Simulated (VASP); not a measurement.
The system is HoAuF4.

```xyz
6
Lattice="0.0000 4.3562 4.4769 2.7227 0.0000 4.4769 2.7227 4.3562 0.0000" Properties=species:S:1:pos:R:3 pbc="T T T"
Ho    2.7227    4.3562    4.4769
Au    4.0841    6.5343    6.7153
F     1.3614    2.1781    2.2384
F     1.3614    2.1781    1.0471
F     1.3614    2.1781    3.4298
F     0.0000    0.0000    0.0000
```

The cell was generated, and may not be a known phase.

```yaml
Program: VASP 6.6.1
Task: relaxation of cell and atoms
Functional: PBE
Potentials_or_basis: VASP PAW PBE potentials, release 64 (Ho_3, Au, F), 4f in core
Cutoff: 600 eV
k_mesh: 3 × 3 × 3
Occupations: gaussian, width 0.15 eV
Spin: no spin polarisation
```

At the start: pressure 37.6 GPa; volume 17.70 Å³/atom.

Task: How do energy, volume and symmetry change on relaxing?

Result: Over 20 steps the energy falls by 3297.9 meV/atom and the volume is 16.74 Å³/atom (-5.4 %); space group F222 (No. 22, to 0.1 Å) before and after.

Step by step:
```tsv
step	energy change (eV)	largest force (eV/Å)	pressure (GPa)	volume (Å³)
1	0.0000	39.0362	37.64	106.20
2	-9.5524	0.9037	-33.91	161.48
3	-16.7043	0.7785	-14.69	131.01
4	-16.7040	0.7902	-14.58	130.55
5	-16.6821	0.8563	-14.21	128.13
6	-19.0185	0.9026	-3.90	100.64
7	-19.1276	0.9745	0.85	95.63
8	-19.1278	0.9857	1.55	95.04
9	-19.2853	1.0367	1.79	95.07
10	-19.3701	0.8454	2.59	95.03
11	-19.3750	0.7516	3.01	95.00
12	-19.4743	0.5059	0.57	97.69
13	-19.5044	0.2558	-1.26	100.11
14	-19.6013	0.1812	-1.03	100.13
15	-19.7355	0.0266	-0.47	99.96
16	-19.7428	0.0853	-0.38	99.83
17	-19.7812	0.0511	1.18	99.10
18	-19.7812	0.0503	1.22	99.08
19	-19.7852	0.0022	-0.69	101.22
20	-19.7871	0.0156	-0.04	100.43
```

Final structure:
```
Ho Au F
1.0
     0.00000    3.85545    5.96602
     2.18317    0.00000    5.96602
     2.18317    3.85545    0.00000
Ho Au F
1 1 4
Direct
  0.50000 0.50000 0.50000
  0.75000 0.75000 0.75000
  0.25000 0.25000 0.25000
  0.94263 0.94263 0.55737
  0.55737 0.55737 0.94263
  0.00000 0.00000 0.00000
```

Caveat: the k points lie up to 0.58 Å⁻¹ apart in the final cell; the standard files for N, O and F lose accuracy on very short bonds; a cell axis changed by over 15 % at a fixed basis, so the end point is rough.

The PBE cell relaxation behind this (6 atoms in its input) needed 11 min of wall time on one MPI rank of Intel Xeon 6975P-C (Granite Rapids). Launch command: `mpirun -np 1 vasp_std > vasp.out`. The host was shared, so the time is rough.
